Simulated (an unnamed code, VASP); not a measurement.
**Sc3Te: VASP beside the unnamed code**

```
Sc Te
1.0
     0.00000    3.57164    3.57164
     3.57164    0.00000    3.57164
     3.57164    3.57164    0.00000
Sc Te
3 1
Direct
  0.25000 0.25000 0.25000
  0.75000 0.75000 0.75000
  0.50000 0.50000 0.50000
  0.00000 0.00000 0.00000
```

Alike in both runs: functional PBE; k mesh 12 × 12 × 12; occupations gaussian, width 0.1 eV; collinear spin.

The unnamed code relaxed the structure, and its values are those at the end. VASP's run is a single point on that final structure, the one shown.

|  | VASP | unnamed code |
| --- | --- | --- |
| version | VASP 6.6.1 | unnamed code |
| potentials or method | VASP PAW PBE potentials, release 64 (Sc_sv, Te) | scalar-relativistic, plane waves, PAW |
| plane-wave cutoff (eV) | 520 | 420 |
| valence electrons in the cell | 39 | 49 |

|  | VASP | unnamed code | unnamed code less VASP |
| --- | --- | --- | --- |
| gap on the k mesh at the Fermi level (eV) | none | none | - |
| pressure (GPa) | 0.0 | 0.0 | -0.06 |
| net moment per atom (μB) | 0.20 | 0.20 | +0.001 |
| size of the moment on the site where the two differ most (μB) | 0.34 | 0.34 | +0.009 |

Site moments also hang on the region over which each program counts them. A gap of «none» marks a metal or a gap that the smearing closes. The functional is the same, so the differences come from potentials, cutoffs and numerics. VASP's potentials hold 39 valence electrons a cell and the unnamed code's 49, so a difference there can come from the potentials and not from the codes.

Neither program's run includes spin-orbit coupling.

Cost of the runs:

|  | VASP | unnamed code |
| --- | --- | --- |
| wall time | not given | 115 s |
| run on | 1 core | 1 thread |
| processor | Intel Xeon 8259CL | Intel Xeon Platinum 8259CL (Skylake/Cascade Lake) |
| launch command | `mpirun -np 1 vasp_std > vasp.out` | `dft run input.yaml --threads 1 --pin off --max-ram 2560MiB --backend cpu --events-out ev --progress --plain --runs-dir out` |

Each time is that of a single run on a host shared with other jobs, which can slow it. The unnamed code's time covers its whole relaxation, of 3 steps. The unnamed code was a development build.
